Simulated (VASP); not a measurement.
# MnSb (Pm-3m) in VASP: a series of runs, part 2 of 2

VASP 6.6.1.

## 4. Single point, PBE

This run uses another cell than the first one, of 20.93 Å³/atom.

Input file INCAR:

```
SYSTEM = MnSb
  PREC = Accurate
  ENCUT = 520
  EDIFF = 1E-7
  ISMEAR = 0
  SIGMA = 0.1
  LREAL = .FALSE.
  LASPH = .TRUE.
  NELM = 100
  ALGO = Normal
  ISIF = 2
  LWAVE = .FALSE.
  LCHARG = .TRUE.
  GGA = PE
  LELF = .TRUE.
  LVHAR = .TRUE.
  NBANDS = 16
```

Input file KPOINTS:

```
regular mesh
0
G
  12 12 12
  0 0 0
```

Input file POSCAR:

```
MnSb
1.0
    3.4722228207      0.0000000000      0.0000000000
    0.0000000000      3.4722228207      0.0000000000
    0.0000000000      0.0000000000      3.4722228207
Mn Sb
1 1
Direct
    0.0000000000      0.0000000000      0.0000000000
    0.5000000000      0.5000000000      0.5000000000
```

Potentials or basis: VASP PAW PBE potentials, release 64 (Mn_pv, Sb).

The run is started by

```console
> cat potpaw_PBE.64/Mn_pv/POTCAR potpaw_PBE.64/Sb/POTCAR > POTCAR
> mpirun -np 1 vasp_std > vasp.out
```

OUTCAR:

```text
SYSTEM = MnSb
   PREC = Accurate
   ENCUT = 520
   EDIFF = 1E-7
   ISMEAR = 0
   LREAL = .FALSE.
   LASPH = .TRUE.
   NELM = 100
   ISIF = 2
   GGA = PE

 ion  position               nearest neighbor table
   1  0.000  0.000  0.000-   2 3.01   2 3.01   2 3.01   2 3.01   2 3.01   2 3.01   2 3.01   2 3.01

   2  0.500  0.500  0.500-   1 3.01   1 3.01   1 3.01   1 3.01   1 3.01   1 3.01   1 3.01   1 3.01

  LATTYP: Found a simple cubic cell.
 ALAT       =     3.4722228207

  Lattice vectors:

 A1 = (   3.4722228207,   0.0000000000,   0.0000000000)
 A2 = (   0.0000000000,   3.4722228207,   0.0000000000)
 A3 = (   0.0000000000,   0.0000000000,   3.4722228207)

Analysis of symmetry for initial positions (statically):
=====================================================================
 Subroutine PRICEL returns:
 Original cell was already a primitive cell.

 Routine SETGRP: Setting up the symmetry group for a
 simple cubic supercell.

 Subroutine GETGRP returns: Found 48 space group operations
 (whereof 48 operations were pure point group operations)
 out of a pool of 48 trial point group operations.

The static configuration has the point symmetry O_h .

Analysis of symmetry for dynamics (positions and initial velocities):
=====================================================================
 Subroutine PRICEL returns:
 Original cell was already a primitive cell.

 Routine SETGRP: Setting up the symmetry group for a
 simple cubic supercell.

 Subroutine GETGRP returns: Found 48 space group operations
 (whereof 48 operations were pure point group operations)
 out of a pool of 48 trial point group operations.

The dynamic configuration has the point symmetry O_h .

 Subroutine INISYM returns: Found 48 space group operations
 (whereof 48 operations are pure point group operations),
 and found     1 'primitive' translations

----------------------------------------------------------------------------------------

                                     Primitive cell

  volume of cell :      41.8623

  direct lattice vectors                    reciprocal lattice vectors
     3.472222821  0.000000000  0.000000000     0.287999950  0.000000000  0.000000000
     0.000000000  3.472222821  0.000000000     0.000000000  0.287999950  0.000000000
     0.000000000  0.000000000  3.472222821     0.000000000  0.000000000  0.287999950

  length of vectors
     3.472222821  3.472222821  3.472222821     0.287999950  0.287999950  0.287999950

  position of ions in fractional coordinates (direct lattice)
     0.000000000  0.000000000  0.000000000
     0.500000000  0.500000000  0.500000000

  ion indices of the primitive-cell ions
   primitive index   ion index
                 1           1
                 2           2

----------------------------------------------------------------------------------------

 KPOINTS: regular mesh

Automatic generation of k-mesh.
 Grid dimensions read from file:
 generate k-points for:   12   12   12

 Generating k-lattice:

  Cartesian coordinates                     Fractional coordinates (reciprocal lattice)
     0.023999996  0.000000000  0.000000000     0.083333333  0.000000000  0.000000000
     0.000000000  0.023999996  0.000000000     0.000000000  0.083333333  0.000000000
     0.000000000  0.000000000  0.023999996     0.000000000  0.000000000  0.083333333

  Length of vectors
     0.023999996  0.023999996  0.023999996

  Shift w.r.t. Gamma in fractional coordinates (k-lattice)
     0.000000000  0.000000000  0.000000000

 Subroutine IBZKPT returns following result:
 ===========================================

 Found     84 irreducible k-points:

 Following reciprocal coordinates:
            Coordinates               Weight
  0.000000  0.000000  0.000000      1.000000
  0.083333  0.000000  0.000000      6.000000
  0.166667  0.000000  0.000000      6.000000
  0.250000  0.000000  0.000000      6.000000
  0.333333  0.000000  0.000000      6.000000
  0.416667  0.000000  0.000000      6.000000
[... 16 lines left out ...]
  0.333333  0.333333  0.000000     12.000000
  0.416667  0.333333  0.000000     24.000000
 [... further k-points ...]
   k-points           NKPTS =     84   k-points in BZ     NKDIM =     84   number of bands    NBANDS=     16
   number of dos      NEDOS =    301   number of ions     NIONS =      2
   total plane-waves  NPLWV =  21952
   dimension x,y,z NGX =    28 NGY =   28 NGZ =   28
   dimension x,y,z NGXF=    56 NGYF=   56 NGZF=   56
   ions per type =               1   1
   NGX,Y,Z   is equivalent  to a cutoff of  13.41, 13.41, 13.41 a.u.
   NGXF,Y,Z  is equivalent  to a cutoff of  26.81, 26.81, 26.81 a.u.
 SYSTEM =  MnSb
   PREC   = accura    normal or accurate (medium, high low for compatibility)
   ISTART =      0    job   : 0-new  1-cont  2-samecut
   ICHARG =      2    charge: 1-file 2-atom 10-const
   ISPIN  =      1    spin polarized calculation?
   LNONCOLLINEAR =      F non collinear calculations
   LSORBIT =      F    spin-orbit coupling
   LASPH  =      T    aspherical Exc in radial PAW
   ENCUT  =  520.0 eV  38.22 Ry    6.18 a.u.   6.46  6.46  6.46*2*pi/ulx,y,z
   NELM   =    100;   NELMIN=  2; NELMDL= -5     # of ELM steps
   EDIFF  = 0.1E-06   stopping-criterion for ELM
   LREAL  =      F    real-space projection
   EDIFFG = 0.1E-05   stopping-criterion for IOM
   NSW    =      0    number of steps for IOM
   IBRION =     -1    ionic relax: 0-MD 1-quasi-New 2-CG
   NFREE  =      0    steps in history (QN), initial steepest desc. (CG)
   ISIF   =      2    stress and relaxation
   ISYM   =      2    0-nonsym 1-usesym 2-fastsym
   POTIM  = 0.5000    time-step for ionic-motion
   TEBEG  =    0.0;   TEEND  =   0.0 temperature during run
   PSTRESS=    0.0 pullay stress
   NELECT =      18.0000    total number of electrons
   NUPDOWN=      -1.0000    fix difference up-down
   EMIN   =  10.00;   EMAX   =-10.00  energy-range for DOS
   EFERMI =   0.00;   METHOD = LEGACY
   ISMEAR =     0;   SIGMA  =   0.10  broadening in eV -4-tet -1-fermi 0-gaus
   EFERMI_NEDOS =   21; number of points for ismear=-14 and -15
   IALGO  =     38    algorithm
   IMIX   =      4    mixing-type and parameters
     AMIX     =   0.40;   BMIX     =  1.00
     AMIX_MAG =   1.60;   BMIX_MAG =  1.00
  volume/ion in A,a.u.               =      20.93       141.25
  Fermi-wavevector in a.u.,A,eV,Ry     =   1.235638  2.335018 20.773407  1.526802
  Thomas-Fermi vector in A             =   2.370280
   LORBIT       =      0    0 simple, 1 ext, 2 COOP (PROOUT), +10 PAW based schemes
   GGA     = PE    functional components
   LHFCALC =     F    Hartree Fock is set to
   AEXX    =    0.0000 exact exchange contribution
   IVDW    =     0    specifies the selected vdW correction
   LEPSILON=     F    determine dielectric tensor
   LRPA    =     F    only Hartree local field effects (RPA)
 non-spin polarized calculation
 Gauss-broadening in eV      SIGMA  =   0.10
  energy-cutoff  :      520.00
  volume of cell :       41.86
 maximum number of plane-waves:      1146
 NGX is ok and might be reduce to    28
   NGX = 13   NGY = 13   NGZ = 13

 number of electron      17.9999997 magnetization

 Free energy of the ion-electron system (eV)
  ---------------------------------------------------
  ext. energy  EPLUGINS =         0.00000000
  ---------------------------------------------------
  free energy    TOTEN  =       -11.46148360 eV

  energy without entropy =      -11.44482751  energy(sigma->0) =      -11.45315556

 E-fermi :   7.7676     XC(G=0): -10.9234

 val. band max:        7.7670218732   @ k =   0.1667   0.0000   0.0000
 cond. band min:       7.7681958055   @ k =   0.2500   0.0000   0.0000
 fundamental gap:      0.0011739323
 Fermi energy:         7.7675716743

 k-point     1 :       0.0000    0.0000    0.0000
  band No.  band energies     occupation
      1     -39.7988      2.00000
      2     -39.7988      2.00000
      3     -39.7988      2.00000
      4      -3.8544      2.00000
      5       6.5437      2.00000
      6       6.5437      2.00000
[... 8 lines left out ...]
     15      14.5291      0.00000
     16      22.0971      0.00000
[... 419 lines left out ...]
 k-point    24 :       0.4167    0.3333    0.0000
  band No.  band energies     occupation
      1     -39.8074      2.00000
      2     -39.8054      2.00000
      3     -39.7975      2.00000
      4      -1.3392      2.00000
      5       3.3314      2.00000
      6       4.5801      2.00000
[... 8 lines left out ...]
     15      17.1916      0.00000
     16      17.3277      0.00000

 [... further k-points ...]

------------------------ aborting loop because EDIFF is reached ----------------------------------------

  FORCE on cell =-STRESS in cart. coord.  units (eV):
  Direction    XX          YY          ZZ          XY          YZ          ZX
  --------------------------------------------------------------------------------------
  -------------------------------------------------------------------------------------
  Total       -5.2826583     -5.2826583     -5.2826583      0.0000000      0.0000000     -0.0000000
  in kB     -202.1810017   -202.1810017   -202.1810017      0.0000000      0.0000000     -0.0000000
  external PRESSURE =    -202.1810017 kB  Pullay stress =       0.0000000 kB

 VOLUME and BASIS-vectors are now :
 -----------------------------------------------------------------------------
  energy-cutoff  :      520.00
  volume of cell :       41.86
      direct lattice vectors                 reciprocal lattice vectors
     3.472222821  0.000000000  0.000000000     0.287999950  0.000000000  0.000000000
     0.000000000  3.472222821  0.000000000     0.000000000  0.287999950  0.000000000
     0.000000000  0.000000000  3.472222821     0.000000000  0.000000000  0.287999950

 POSITION                                       TOTAL-FORCE (eV/Angst)
 -----------------------------------------------------------------------------------
      0.00000      0.00000      0.00000         0.000000      0.000000      0.000000
      1.73611      1.73611      1.73611         0.000000      0.000000      0.000000
 -----------------------------------------------------------------------------------
    total drift:                               -0.000000     -0.000000     -0.000000

  FREE ENERGIE OF THE ION-ELECTRON SYSTEM (eV)
  ---------------------------------------------------
  free  energy   TOTEN  =       -11.4614836019 eV

  energy  without entropy=      -11.4448275128  energy(sigma->0) =      -11.45315556
```

Run time: 51 s. Hardware: 1 thread of Intel Xeon Platinum 8259CL at 2.50GHz (Skylake/Cascade Lake), shared host; peak memory 0.2 GiB.

What came out:

| Quantity | Value |
| --- | --- |
| Free energy | -11.4615 eV |
| Pressure | -20.2 GPa |
| Band gap on the k mesh | zero (bands 9 and 10 overlap by 0.61 eV) |

Caveat: the cell stands under tension; spin-orbit coupling is left out, which moves the levels of the heavy elements; the run has no spin polarisation. Spin polarisation is off, so any magnetic state and its effect on volume and gap are missing.

## 5. Single point, PBE

This run uses another cell than the first one, of 22.45 Å³/atom.

Input file INCAR:

```
SYSTEM = MnSb
ALGO     = Normal         ! electronic algorithm
EDIFF    = 1E-6           ! SCF threshold, eV
ENCUT    = 520            ! plane-wave cutoff, eV
GGA      = PE             ! functional
ISIF     = 2              ! what is computed and relaxed
ISMEAR   = 0              ! smearing method
LASPH    = .TRUE.         ! aspherical terms in the spheres
LCHARG   = .FALSE.        ! write CHGCAR
LREAL    = .FALSE.        ! projectors in reciprocal space
LWAVE    = .FALSE.        ! write WAVECAR
NBANDS   = 16             ! bands
NELM     = 80             ! most SCF steps
PREC     = Accurate       ! precision mode
SIGMA    = 0.1            ! smearing width, eV
```

Input file KPOINTS:

```
k-points
0
G
  12 12 12
  0 0 0
```

Input file POSCAR:

```
MnSb
1.0
    3.5544359640      0.0000000000      0.0000000000
    0.0000000000      3.5544359640      0.0000000000
    0.0000000000      0.0000000000      3.5544359640
Mn Sb
1 1
Direct
    0.0000000000      0.0000000000      0.0000000000
    0.5000000000      0.5000000000      0.5000000000
```

The run is started by

```console
> cat potpaw_PBE.64/Mn_pv/POTCAR potpaw_PBE.64/Sb/POTCAR > POTCAR
> mpirun -np 1 vasp_std > vasp.out
```

Run time: 44 s. Hardware: 1 thread of Intel Xeon Platinum 8259CL at 2.50GHz (Skylake/Cascade Lake), shared host; peak memory 0.2 GiB.

Results (log left out):

```
Free energy            : -11.0654 eV
Pressure               : -21.3 GPa
Band gap on the k mesh : zero (bands 9 and 10 overlap by 0.57 eV)
```

Levels at points of the mesh, in eV from the Fermi level:
```csv
k point,band 5,band 6,band 7,band 8,band 9,band 10,band 11,band 12,band 13,band 14
"(0.00, 0.00, 0.00)",-1.07,-1.07,-0.01,-0.01,-0.01,0.83,0.83,0.83,3.20,6.57
"(0.50, 0.00, 0.00)",-5.61,-0.99,-0.99,-0.82,0.02,0.38,3.70,3.70,5.71,6.79
"(0.50, 0.50, 0.00)",-3.65,-3.65,-1.41,-0.34,-0.34,0.31,0.34,1.41,3.40,8.89
"(0.50, 0.50, 0.50)",-3.34,-3.34,-3.34,0.36,0.36,1.92,1.92,1.92,2.01,2.01
```

Caveat: the cell stands under tension; spin-orbit coupling is left out, which moves the levels of the heavy elements; the run has no spin polarisation. Spin polarisation is off, so any magnetic state and its effect on volume and gap are missing.

## 6. Single point, PBE, collinear spin

Input file INCAR:

```
ALGO = Normal ; EDIFF = 1E-7
ENCUT = 520 ; GGA = PE
ISIF = 2 ; ISMEAR = 0
ISPIN = 2 ; LASPH = T
LCHARG = T ; LELF = T
LMAXMIX = 4 ; LORBIT = 11
LREAL = F ; LVHAR = T
LWAVE = F ; MAGMOM = 3.44 -0.11
NBANDS = 20 ; NELM = 150
PREC = Accurate ; SIGMA = 0.1
```

Input file KPOINTS:

```
k-points
0
Gamma
  12 12 12
```

Input file POSCAR:

```
MnSb
1.0
    3.3636440039      0.0000000000      0.0000000000
    0.0000000000      3.3636440039      0.0000000000
    0.0000000000      0.0000000000      3.3636440039
Mn Sb
1 1
Direct
    0.0000000000      0.0000000000      0.0000000000
    0.5000000000      0.5000000000      0.5000000000
```

Potentials or basis: VASP PAW PBE potentials, release 64 (Mn_pv, Sb).

The run is started by

```console
> cat potpaw_PBE.64/Mn_pv/POTCAR potpaw_PBE.64/Sb/POTCAR > POTCAR
> mpirun -np 1 vasp_std > vasp.out
```

OUTCAR:

```text
EDIFF = 1E-7
   ENCUT = 520
   GGA = PE
   ISIF = 2
   ISMEAR = 0
   ISPIN = 2
   LASPH = T
   LORBIT = 11
   LREAL = F
   NELM = 150
   PREC = Accurate

 ion  position               nearest neighbor table
   1  0.000  0.000  0.000-   2 2.91   2 2.91   2 2.91   2 2.91   2 2.91   2 2.91   2 2.91   2 2.91

   2  0.500  0.500  0.500-   1 2.91   1 2.91   1 2.91   1 2.91   1 2.91   1 2.91   1 2.91   1 2.91

  LATTYP: Found a simple cubic cell.
 ALAT       =     3.3636440039

  Lattice vectors:

 A1 = (   3.3636440039,   0.0000000000,   0.0000000000)
 A2 = (   0.0000000000,   3.3636440039,   0.0000000000)
 A3 = (   0.0000000000,   0.0000000000,   3.3636440039)

Analysis of symmetry for initial positions (statically):
=====================================================================
 Subroutine PRICEL returns:
 Original cell was already a primitive cell.

 Routine SETGRP: Setting up the symmetry group for a
 simple cubic supercell.
[... 751 lines left out ...]
      3     -36.7144      1.00000
      4      -3.2226      1.00000
      5       8.6277      1.00000
      6       8.6277      1.00000
[... 541 lines left out ...]
     19      24.0929      0.00000
     20      24.2024      0.00000

 [... further k-points ...]

------------------------ aborting loop because EDIFF is reached ----------------------------------------

  FORCE on cell =-STRESS in cart. coord.  units (eV):
  Direction    XX          YY          ZZ          XY          YZ          ZX
  --------------------------------------------------------------------------------------
  -------------------------------------------------------------------------------------
  Total       -0.0093533     -0.0093533     -0.0093533     -0.0000000      0.0000000      0.0000000
  in kB       -0.3937710     -0.3937710     -0.3937710     -0.0000000      0.0000000      0.0000000
  external PRESSURE =      -0.3937710 kB  Pullay stress =       0.0000000 kB

 VOLUME and BASIS-vectors are now :
 -----------------------------------------------------------------------------
  energy-cutoff  :      520.00
  volume of cell :       38.06
      direct lattice vectors                 reciprocal lattice vectors
     3.363644004  0.000000000  0.000000000     0.297296622  0.000000000  0.000000000
     0.000000000  3.363644004  0.000000000     0.000000000  0.297296622  0.000000000
     0.000000000  0.000000000  3.363644004     0.000000000  0.000000000  0.297296622

 POSITION                                       TOTAL-FORCE (eV/Angst)
 -----------------------------------------------------------------------------------
      0.00000      0.00000      0.00000         0.000000      0.000000      0.000000
      1.68182      1.68182      1.68182         0.000000      0.000000      0.000000
 -----------------------------------------------------------------------------------
    total drift:                               -0.000000     -0.000000     -0.000000

  FREE ENERGIE OF THE ION-ELECTRON SYSTEM (eV)
  ---------------------------------------------------
  free  energy   TOTEN  =       -12.5312615820 eV

  energy  without entropy=      -12.5197206382  energy(sigma->0) =      -12.52549111

 total charge

# of ion       s       p       d       tot
------------------------------------------
    1        0.246   6.164   5.105  11.515
    2        1.194   1.184   0.059   2.437
--------------------------------------------------
tot          1.440   7.348   5.164  13.952

 magnetization (x)

# of ion       s       p       d       tot
------------------------------------------
    1        0.021   0.016   3.194   3.231
    2        0.025  -0.138   0.000  -0.113
--------------------------------------------------
tot          0.045  -0.121   3.194   3.118
```

Run time: 2.3 min. Hardware: 1 thread of Intel Xeon Platinum 8259CL at 2.50GHz (Skylake/Cascade Lake), shared host; peak memory 0.25 GiB.

Results:

```
Free energy                                           : -12.5313 eV
Pressure                                              : 0.0 GPa
Net moment                                            : 3.13 μB per cell
Site moments                                          : Mn +3.23; Sb -0.11 μB
Valence electrons inside the program's atomic spheres : Mn 11.52; Sb 2.44
```

Caveat: spin-orbit coupling is left out, which moves the levels of the heavy elements; a cell with one magnetic atom can't hold antiferromagnetic order, which such compounds often take.

## 7. Overview

```csv
spin,cell,gap on the mesh (eV),pressure (GPa)
off,"a = 3.364 Å, 2 atoms",none,-16.8
off,"a = 3.408 Å, 2 atoms",none,-18.5
off,"a = 3.472 Å, 2 atoms",none,-20.2
off,"a = 3.554 Å, 2 atoms",none,-21.3
collinear,"a = 3.364 Å, 2 atoms",none,0.0
```

Alike in all rows: task single point; level PBE; potentials or basis VASP PAW PBE potentials, release 64 (Mn_pv, Sb); k mesh 12 × 12 × 12; cutoff (eV) 520; smearing gaussian 0.1 eV.

Caveats: spin-orbit coupling is left out, which moves the levels of the heavy elements; the cell stands under tension (at least some runs); a cell with one magnetic atom can't hold antiferromagnetic order, which such compounds often take (at least some runs).

Total energies depend on the potentials used, so only differences within one code and one set of settings carry meaning.

The gap in the log of VASP goes by the Fermi energy; the results here count the filled bands.